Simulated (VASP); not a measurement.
# HfB2 (P6/mmm) in VASP: relaxation of cell and atoms with PBE

Aim: the relaxation of cell and atoms of HfB2 with PBE.

Everything below comes from runs of VASP 6.6.1. Logs are shortened: lines on timing, memory, paths and dates and some standing lists are left out, and cuts for length are marked.

### Step 1. The cell of the first run

The structure is hexagonal, space group P6/mmm (No. 191). Conventional cell: a = 3.146 Å, b = 3.146 Å, c = 3.485 Å, α = 90.00°, β = 90.00°, γ = 120.00°. Hf (site symmetry 6/mmm) has 12 B at 2.52 Å and 6 Hf at 3.15 Å within 3.3 Å. Within 2.4 Å of B (site symmetry -6m2) lie 3 B at 1.82 Å.

### Step 2. Relaxation of cell and atoms, PBE

Contents of INCAR:

```
SYSTEM = HfB2
PREC = Accurate ; ENCUT = 500
EDIFF = 1E-7 ; ISMEAR = 1
SIGMA = 0.05 ; LREAL = .FALSE.
LASPH = .TRUE. ; NELM = 120
ALGO = Normal ; ISIF = 3
LWAVE = .FALSE. ; LCHARG = .FALSE.
GGA = PE ; IBRION = 2
NSW = 60 ; EDIFFG = -0.01
GGA_COMPAT = .FALSE. ; NELMIN = 4
```

Contents of KPOINTS:

```
Automatic mesh
0
G
  8 8 7
  0 0 0
```

Contents of POSCAR:

```
HfB2
1.0
    3.1458802998      0.0000000000      0.0000000000
   -1.5729401499      2.7244122569      0.0000000000
    0.0000000000      0.0000000000      3.4854837049
Hf B
1 2
Direct
    0.0000000000      0.0000000000      0.0000000000
    0.3333333333      0.6666666667      0.5000000000
    0.6666666667      0.3333333333      0.5000000000
```

Potentials or basis: VASP PAW PBE potentials, release 64 (Hf_pv, B).

Run with:

```
> cat potpaw_PBE.64/Hf_pv/POTCAR potpaw_PBE.64/B/POTCAR > POTCAR
> mpirun -np 1 vasp_std > vasp.out
```

OUTCAR:

```text
SYSTEM = HfB2
   PREC = Accurate
   ENCUT = 500
   EDIFF = 1E-7
   ISMEAR = 1
   LREAL = .FALSE.
   LASPH = .TRUE.
   NELM = 120
   ISIF = 3
   GGA = PE
   IBRION = 2
   NSW = 60
   EDIFFG = -0.01
   NELMIN = 4

 ion  position               nearest neighbor table
   1  0.000  0.000  0.000-   2 2.52   3 2.52   2 2.52   3 2.52   3 2.52   3 2.52   2 2.52   2 2.52
                             3 2.52   3 2.52   2 2.52   2 2.52
   2  0.333  0.667  0.500-   3 1.82   3 1.82   3 1.82   1 2.52   1 2.52   1 2.52   1 2.52   1 2.52
                             1 2.52
   3  0.667  0.333  0.500-   2 1.82   2 1.82   2 1.82   1 2.52   1 2.52   1 2.52   1 2.52   1 2.52
                             1 2.52

  LATTYP: Found a hexagonal cell.
 ALAT       =     3.1458802998
 C/A-ratio  =     1.1079517886

  Lattice vectors:

 A1 = (   3.1458802998,   0.0000000000,   0.0000000000)
 A2 = (  -1.5729401499,   2.7244122569,   0.0000000000)
 A3 = (   0.0000000000,   0.0000000000,   3.4854837049)

Analysis of symmetry for initial positions (statically):
=====================================================================
 Subroutine PRICEL returns:
 Original cell was already a primitive cell.

 Routine SETGRP: Setting up the symmetry group for a
 hexagonal supercell.

 Subroutine GETGRP returns: Found 24 space group operations
 (whereof 24 operations were pure point group operations)
 out of a pool of 24 trial point group operations.

The static configuration has the point symmetry D_6h.

Analysis of symmetry for dynamics (positions and initial velocities):
=====================================================================
 Subroutine PRICEL returns:
 Original cell was already a primitive cell.

 Routine SETGRP: Setting up the symmetry group for a
 hexagonal supercell.

 Subroutine GETGRP returns: Found 24 space group operations
 (whereof 24 operations were pure point group operations)
 out of a pool of 24 trial point group operations.

The dynamic configuration has the point symmetry D_6h.

 Subroutine INISYM returns: Found 24 space group operations
 (whereof 24 operations are pure point group operations),
 and found     1 'primitive' translations

----------------------------------------------------------------------------------------

                                     Primitive cell

  volume of cell :      29.8729

  direct lattice vectors                    reciprocal lattice vectors
     3.145880300  0.000000000  0.000000000     0.317876049  0.183525822  0.000000000
    -1.572940150  2.724412257  0.000000000     0.000000000  0.367051645  0.000000000
     0.000000000  0.000000000  3.485483705     0.000000000  0.000000000  0.286904225

  length of vectors
     3.145880300  3.145880300  3.485483705     0.367051645  0.367051645  0.286904225

  position of ions in fractional coordinates (direct lattice)
     0.000000000  0.000000000  0.000000000
     0.333333333  0.666666667  0.500000000
     0.666666667  0.333333333  0.500000000

  ion indices of the primitive-cell ions
   primitive index   ion index
                 1           1
                 2           2
                 3           3

----------------------------------------------------------------------------------------

 KPOINTS: Automatic mesh

Automatic generation of k-mesh.
 Grid dimensions read from file:
 generate k-points for:    8    8    7

 Generating k-lattice:

  Cartesian coordinates                     Fractional coordinates (reciprocal lattice)
     0.039734506  0.022940728  0.000000000     0.125000000  0.000000000  0.000000000
     0.000000000  0.045881456  0.000000000     0.000000000  0.125000000  0.000000000
     0.000000000  0.000000000  0.040986318     0.000000000  0.000000000  0.142857143

  Length of vectors
     0.045881456  0.045881456  0.040986318

  Shift w.r.t. Gamma in fractional coordinates (k-lattice)
     0.000000000  0.000000000  0.000000000

 Subroutine IBZKPT returns following result:
 ===========================================

 Found     40 irreducible k-points:

 Following reciprocal coordinates:
            Coordinates               Weight
  0.000000  0.000000  0.000000      1.000000
  0.125000  0.000000  0.000000      6.000000
  0.250000  0.000000  0.000000      6.000000
  0.375000 -0.000000  0.000000      6.000000
  0.500000  0.000000  0.000000      3.000000
  0.125000  0.125000  0.000000      6.000000
[... 16 lines left out ...]
  0.250000  0.000000  0.285714     12.000000
  0.375000 -0.000000  0.285714     12.000000
 [... further k-points ...]
   k-points           NKPTS =     40   k-points in BZ     NKDIM =     40   number of bands    NBANDS=     12
   number of dos      NEDOS =    301   number of ions     NIONS =      3
   total plane-waves  NPLWV =  16128
   dimension x,y,z NGX =    24 NGY =   24 NGZ =   28
   dimension x,y,z NGXF=    48 NGYF=   48 NGZF=   56
   ions per type =               1   2
   NGX,Y,Z   is equivalent  to a cutoff of  12.68, 12.68, 13.36 a.u.
   NGXF,Y,Z  is equivalent  to a cutoff of  25.37, 25.37, 26.71 a.u.
 SYSTEM =  HfB2
   PREC   = accura    normal or accurate (medium, high low for compatibility)
   ISTART =      0    job   : 0-new  1-cont  2-samecut
   ICHARG =      2    charge: 1-file 2-atom 10-const
   ISPIN  =      1    spin polarized calculation?
   LNONCOLLINEAR =      F non collinear calculations
   LSORBIT =      F    spin-orbit coupling
   LASPH  =      T    aspherical Exc in radial PAW
   ENCUT  =  500.0 eV  36.75 Ry    6.06 a.u.   5.74  5.74  6.35*2*pi/ulx,y,z
   NELM   =    120;   NELMIN=  4; NELMDL= -5     # of ELM steps
   EDIFF  = 0.1E-06   stopping-criterion for ELM
   LREAL  =      F    real-space projection
   EDIFFG = -.1E-01   stopping-criterion for IOM
   NSW    =     60    number of steps for IOM
   IBRION =      2    ionic relax: 0-MD 1-quasi-New 2-CG
   NFREE  =      1    steps in history (QN), initial steepest desc. (CG)
   ISIF   =      3    stress and relaxation
   ISYM   =      2    0-nonsym 1-usesym 2-fastsym
   POTIM  = 0.5000    time-step for ionic-motion
   TEBEG  =    0.0;   TEEND  =   0.0 temperature during run
   PSTRESS=    0.0 pullay stress
   NELECT =      16.0000    total number of electrons
   NUPDOWN=      -1.0000    fix difference up-down
   EMIN   =  10.00;   EMAX   =-10.00  energy-range for DOS
   EFERMI =   0.00;   METHOD = LEGACY
   ISMEAR =     1;   SIGMA  =   0.05  broadening in eV -4-tet -1-fermi 0-gaus
   EFERMI_NEDOS =   21; number of points for ismear=-14 and -15
   IALGO  =     38    algorithm
   IMIX   =      4    mixing-type and parameters
     AMIX     =   0.40;   BMIX     =  1.00
     AMIX_MAG =   1.60;   BMIX_MAG =  1.00
  volume/ion in A,a.u.               =       9.96        67.20
  Fermi-wavevector in a.u.,A,eV,Ry     =   1.329501  2.512393 24.049304  1.767574
  Thomas-Fermi vector in A             =   2.458659
   LORBIT       =      0    0 simple, 1 ext, 2 COOP (PROOUT), +10 PAW based schemes
   GGA     = PE    functional components
   LHFCALC =     F    Hartree Fock is set to
   AEXX    =    0.0000 exact exchange contribution
   IVDW    =     0    specifies the selected vdW correction
   LEPSILON=     F    determine dielectric tensor
   LRPA    =     F    only Hartree local field effects (RPA)
 conjugate gradient relaxation of ions
 non-spin polarized calculation
 Methfessel and Paxton  Order N= 1 SIGMA  =   0.05
  energy-cutoff  :      500.00
  volume of cell :       29.87
 maximum number of plane-waves:       772
 NGX is ok and might be reduce to    24

--------------------------------------- Ionic step        1  -------------------------------------------

 number of electron      15.9999997 magnetization

 Free energy of the ion-electron system (eV)
  ---------------------------------------------------
  ext. energy  EPLUGINS =         0.00000000
  ---------------------------------------------------
  free energy    TOTEN  =       -26.39700847 eV

  energy without entropy =      -26.39667572  energy(sigma->0) =      -26.39689755

------------------------ aborting loop because EDIFF is reached ----------------------------------------

  FORCE on cell =-STRESS in cart. coord.  units (eV):
  Direction    XX          YY          ZZ          XY          YZ          ZX
  --------------------------------------------------------------------------------------
  -------------------------------------------------------------------------------------
  Total       -0.0677990     -0.0677990     -0.0764803      0.0000000      0.0000000     -0.0000000
  in kB       -3.6362652     -3.6362652     -4.1018694      0.0000000      0.0000000     -0.0000000
  external PRESSURE =      -3.7914666 kB  Pullay stress =       0.0000000 kB
[... 59 lines left out ...]
  energy  without entropy=      -26.3966500622  energy(sigma->0) =      -26.39687187

--------------------------------------- Ionic step        3  -------------------------------------------

 number of electron      15.9999997 magnetization

 Free energy of the ion-electron system (eV)
  ---------------------------------------------------
  ext. energy  EPLUGINS =         0.00000000
  ---------------------------------------------------
  free energy    TOTEN  =       -26.39706462 eV

  energy without entropy =      -26.39673188  energy(sigma->0) =      -26.39695371

 E-fermi :   7.8462     XC(G=0): -12.5788

 val. band max:        7.5037122352   @ k =   0.1250   0.0000   0.4286
 cond. band min:       7.8562641787   @ k =   0.3750   0.1250   0.0000
 fundamental gap:      0.3525519434
 Fermi energy:         7.8461989686

 k-point     1 :       0.0000    0.0000    0.0000
  band No.  band energies     occupation
      1     -23.0066      2.00000
      2     -22.5071      2.00000
      3     -22.5071      2.00000
      4      -6.0924      2.00000
      5       4.6500      2.00000
      6       4.7491      2.00000
      7       4.7491      2.00000
      8       4.8623      2.00000
      9      11.6484      0.00000
     10      11.6484      0.00000
     11      12.2878      0.00000
     12      12.2878      0.00000
[... 331 lines left out ...]
 k-point    24 :       0.3750   -0.0000    0.2857
  band No.  band energies     occupation
      1     -23.1282      2.00000
      2     -23.0403      2.00000
      3     -22.6394      2.00000
      4      -3.0539      2.00000
      5       0.0951      2.00000
      6       3.4172      2.00000
      7       3.5483      2.00000
      8       4.9677      2.00000
      9       9.3519      0.00000
     10      11.6667      0.00000
     11      13.1591      0.00000
     12      13.7675      0.00000

 [... further k-points ...]

------------------------ aborting loop because EDIFF is reached ----------------------------------------

  FORCE on cell =-STRESS in cart. coord.  units (eV):
  Direction    XX          YY          ZZ          XY          YZ          ZX
  --------------------------------------------------------------------------------------
  -------------------------------------------------------------------------------------
  Total        0.0072878      0.0072878     -0.0057501      0.0000000     -0.0000000      0.0000000
  in kB        0.3914787      0.3914787     -0.3088783      0.0000000     -0.0000000      0.0000000
  external PRESSURE =       0.1580264 kB  Pullay stress =       0.0000000 kB
[... 18 lines left out ...]
  FREE ENERGIE OF THE ION-ELECTRON SYSTEM (eV)
  ---------------------------------------------------
  free  energy   TOTEN  =       -26.3970646217 eV

  energy  without entropy=      -26.3967318837  energy(sigma->0) =      -26.39695371

 reached required accuracy - stopping structural energy minimisation
```

It took 32 s on 1 thread of Intel Xeon 8481C, shared host; peak memory 0.16 GiB.

What came out:

```yaml
Free_energy: -26.3971 eV
Relaxed_volume: 9.94 Å³/atom
Relaxed_cell: a = 3.144 Å, b = 3.144 Å, c = 3.484 Å, α = 90.00°, β = 90.00°, γ = 120.00°
Space_group_after_relaxing_to_0.1_Å: P6/mmm (No. 191)
Energy_gained_by_relaxing: 0.0 meV/atom
Ionic_steps: 3
Pressure_after_relaxing: 0.0 GPa
Band_gap_on_the_k_mesh: zero (bands 8 and 9 overlap by 0.35 eV)
```

Final structure:
```
CELL_PARAMETERS angstrom
3.14431 0.00000 0.00000
-1.57215 2.72305 0.00000
0.00000 0.00000 3.48352
ATOMIC_POSITIONS crystal
Hf 0.00000 0.00000 0.00000
B 0.33333 0.66667 0.50000
B 0.66667 0.33333 0.50000
```

Caveat: spin-orbit coupling is left out, which moves the levels of the heavy elements.

The gap in the log of VASP goes by the Fermi energy; the results here count the filled bands.